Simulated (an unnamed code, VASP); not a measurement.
# IrS: VASP beside the unnamed code

File INCAR:

```
PREC = Accurate
ENCUT = 500
EDIFF = 1E-6
ISMEAR = -1
SIGMA = 0.05
LREAL = F
LASPH = T
NELM = 120
ALGO = Normal
ISIF = 2
LWAVE = F
LCHARG = F
GGA = PE
NBANDS = 14
GGA_COMPAT = F
```

File KPOINTS:

```
Automatic mesh
0
Gamma
  9 9 6
```

Contents of POSCAR:

```
IrS
1.0
    3.4425347786      0.0000000000      0.0000000000
   -1.7212673843      2.9813225692      0.0000000000
    0.0000000000      0.0000000000      4.2869546653
Ir S
1 1
Direct
    0.0000000000      0.0000000000      0.5000000000
    0.6666666700      0.3333333300      0.0000000000
```

File input.yaml:

```yaml
crystal:
  lattice:
    - [3.4425347786, 0.0, 0.0]
    - [-1.7212673843, 2.9813225692, 0.0]
    - [0.0, 0.0, 4.2869546653]
  atoms:
    - { symbol: Ir, position: [0.0, 0.0, 0.5] }
    - { symbol: S, position: [0.66666667, 0.33333333, 0.0] }
kpoints:
  mp_grid: { grid: [9, 9, 6] }
scf:
  occupations: { method: fermi_dirac, width: 0.05 }
hamiltonian:
  xc: pbe
  pseudopotentials: { kind: all_electron, lapw: { basis_error: 0.0005 } }
output:
  forces: true
  stress: true
  eigenvalues: true
```

Change from the starting cell: volume scaled by 0.96.

Alike in both runs: task single point; functional PBE; k mesh 9 × 9 × 6; occupations fermi-dirac, width 0.05 eV; no spin polarisation.

|  | VASP | unnamed code |
| --- | --- | --- |
| version | VASP 6.6.1 | unnamed code |
| potentials or method | VASP PAW PBE potentials, release 64 (Ir, S), cutoff 500 eV | all-electron LAPW, scalar-relativistic |

VASP gave:

* gap on the k mesh at the Fermi level (eV): none
* pressure (GPa): -27.8
* traceless stress, the component that is largest in VASP (GPa): -6.95

**Question.** Which values does the unnamed code return?

**Answer.** gap on the k mesh at the Fermi level (eV): none; pressure (GPa): -27.8; traceless stress, the component that is largest in VASP (GPa): -6.88.

A gap of «none» marks a metal or a gap that the smearing closes. The unnamed code ran all-electron here, and VASP with PAW potentials.

Neither program's run includes spin-orbit coupling.

Time and hardware:

- unnamed code: 14 s of wall time on 1 thread of an Arm Neoverse V2, started by `dft run input.yaml --threads 1 --pin off --max-ram 3072MiB --backend cpu --events-out ev --progress --plain --runs-dir out`.

Each run was timed once on a shared host, so it is rough. A run may also have computed things that aren't shown. The unnamed code was a development build.
